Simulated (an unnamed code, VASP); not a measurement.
Ce in VASP and in the unnamed code

INCAR

```
SYSTEM = Ce
PREC = Accurate
ENCUT = 500
EDIFF = 1E-6
ISMEAR = 1
SIGMA = 0.2
LREAL = .FALSE.
LASPH = .TRUE.
NELM = 200
ALGO = Normal
ISIF = 2
LWAVE = .FALSE.
LCHARG = .FALSE.
NBANDS = 12
GGA_COMPAT = .FALSE.
LMAXMIX = 6
```

Contents of KPOINTS:

```
Automatic mesh
0
G
  12 12 12
  0 0 0
```

File POSCAR:

```
Ce
1.0
    0.0000000000      2.2649297842      2.2649297842
    2.2649297842      0.0000000000      2.2649297842
    2.2649297842      2.2649297842      0.0000000000
Ce
1
Direct
    0.0000000000      0.0000000000      0.0000000000
```

Input for the unnamed code:

```yaml
crystal:
  lattice:
    - [0.0, 2.2649297842, 2.2649297842]
    - [2.2649297842, 0.0, 2.2649297842]
    - [2.2649297842, 2.2649297842, 0.0]
  atoms:
    - { symbol: Ce, position: [0.0, 0.0, 0.0] }
hamiltonian:
  xc: lda
  pseudopotentials:
    kind: paw
    paw:
      Ce: "pseudopotentials/Ce.paw"
basis:
  ecutwfc: 420
  fft_grid_basis: typed
kpoints:
  mp_grid: { grid: [12, 12, 12], shift: [0, 0, 0] }
magnetization:
  spin_polarized: false
scf:
  occupations: { method: cold, width: 0.2 }
  lower_state_search: "off"
output:
  stress: true
  write_density: true
  write_potential: true
  elf: true
  volumetric_format: npy
```

Alike in both runs: task single point; functional LDA; k mesh 12 × 12 × 12; no spin polarisation.

|  | VASP | unnamed code |
| --- | --- | --- |
| version | VASP 6.6.1 | unnamed code |
| potentials or method | VASP PAW LDA potentials, release 64 (Ce) | plane waves (420 eV) with PAW, scalar-relativistic |
| plane-wave cutoff (eV) | 500 | 420 |
| occupations | methfessel-paxton of order 1, width 0.2 eV | cold, width 0.2 eV |
| valence electrons in the cell | 12 | 12 |

```tsv
	VASP	unnamed code	unnamed code less VASP
pressure (GPa)	-1.0	-0.5	+0.53
```

The unnamed code warns that its potentials were made for another functional, while VASP's fit it. LDA's correlation is that of Perdew and Zunger in VASP and of Perdew and Wang (1992) in the unnamed code.

Spin-orbit coupling is off throughout.

Run times:

|  | VASP | unnamed code |
| --- | --- | --- |
| wall time | not given | 1.6 s |
| run on | 1 core | 2 threads |
| processor | Intel Xeon 8259CL | Arm Neoverse V1 |
| launch command | `mpirun -np 1 vasp_std > vasp.out` | `dft run input.yaml --threads 2 --pin off --max-ram 5120MiB --backend cpu --events-out ev --progress --plain --runs-dir out` |

Each run was timed once on a host shared with other jobs, which can slow it. A run may also have computed things that aren't shown. The unnamed code was a development build. These times show the scale of the cost.
